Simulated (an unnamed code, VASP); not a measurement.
# Two plane-wave programs on SrVO3

```
CELL_PARAMETERS angstrom
0.00000 3.84090 3.84090
0.00000 -3.84090 3.84090
3.84090 0.00000 0.00000
ATOMIC_POSITIONS crystal
Sr 0.50000 0.00000 0.50000
Sr 0.00000 0.50000 0.50000
V 0.00000 0.00000 0.00000
V 0.50000 0.50000 0.00000
O 0.00000 0.00000 0.50000
O 0.25000 0.75000 0.00000
O 0.25000 0.25000 0.00000
O 0.50000 0.50000 0.50000
O 0.75000 0.25000 0.00000
O 0.75000 0.75000 0.00000
```

Alike in both runs: task single point; functional PBE; k mesh 4 × 4 × 6; occupations gaussian, width 0.05 eV; collinear spin; Hubbard terms V d U = 3.25 eV.

|  | VASP | unnamed code |
| --- | --- | --- |
| version | VASP 6.6.1 | unnamed code |
| potentials or method | VASP PAW PBE potentials, release 64 (Sr_sv, V_sv, O) | scalar-relativistic, plane waves, PAW |
| plane-wave cutoff (eV) | 600 | 420 |
| valence electrons in the cell | 82 | 82 |

VASP gave:

```
pressure (GPa)                                                : 8.4
net moment per atom (μB)                                      : 0.00
size of the moment on the site where the two differ most (μB) : 0.97
```

What did the unnamed code give for the same quantities?

Pressure (GPa): 7.3; net moment per atom (μB): 0.00; size of the moment on the site where the two differ most (μB): 0.75.

Site moments also hang on the region over which each program counts them. The programs project onto different local orbitals, so the same U acts differently, and such runs can settle in different states. The unnamed code's warnings: saved state not lowest.

How long it took:

|  | VASP | unnamed code |
| --- | --- | --- |
| wall time | not given | 14 s |
| run on | 1 core | 4 threads |
| processor | Intel Xeon 8259CL | Intel Xeon Platinum 8488C (Sapphire Rapids) |
| launch command | `mpirun -np 1 vasp_std > vasp.out` | `dft run input.yaml --threads 4 --pin off --max-ram 10240MiB --backend cpu --events-out ev --progress --plain --runs-dir out` |

Each time is that of a single run on a shared host, so it is rough. A time includes anything else that the run computed. The unnamed code was a development build.
